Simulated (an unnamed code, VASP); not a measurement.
Pb2O: VASP beside the unnamed code

```
Pb O
1.0
     5.38000    0.00000    0.00000
     0.00000    5.38000    0.00000
     0.00000    0.00000    5.38000
Pb O
4 2
Direct
  0.25000 0.25000 0.25000
  0.75000 0.75000 0.25000
  0.25000 0.75000 0.75000
  0.75000 0.25000 0.75000
  0.00000 0.00000 0.00000
  0.50000 0.50000 0.50000
```

Alike in both runs: functional PBEsol; k mesh 8 × 8 × 8; occupations gaussian, width 0.1 eV; no spin polarisation.

The unnamed code relaxed the structure, and its values are those at the end. VASP's run is a single point on that final structure, the one shown.

```csv
,VASP,unnamed code
version,VASP 6.6.1,unnamed code
potentials or method,"VASP PAW PBE potentials, release 64 (Pb_d, O)","scalar-relativistic, plane waves, PAW"
plane-wave cutoff (eV),520,420
valence electrons in the cell,68,68
```

```csv
,VASP,unnamed code,unnamed code less VASP
gap on the k mesh at the Fermi level (eV),none,none,-
pressure (GPa),0.0,0.0,0.00
```

VASP's potentials were made for PBE, not for PBEsol. A gap of «none» marks a metal or a gap that the smearing closes.

Neither program's run includes spin-orbit coupling.

Time and hardware:

- unnamed code: 26 s of wall time on 1 thread of an Arm Neoverse V2, started by `dft run input.yaml --threads 1 --pin off --max-ram 2560MiB --backend cpu --events-out ev --progress --plain --runs-dir out`.

Each run was timed once on a shared host, so it is rough. The unnamed code's time covers its whole relaxation, of 2 steps. The unnamed code was a development build. These times show the scale of the cost.
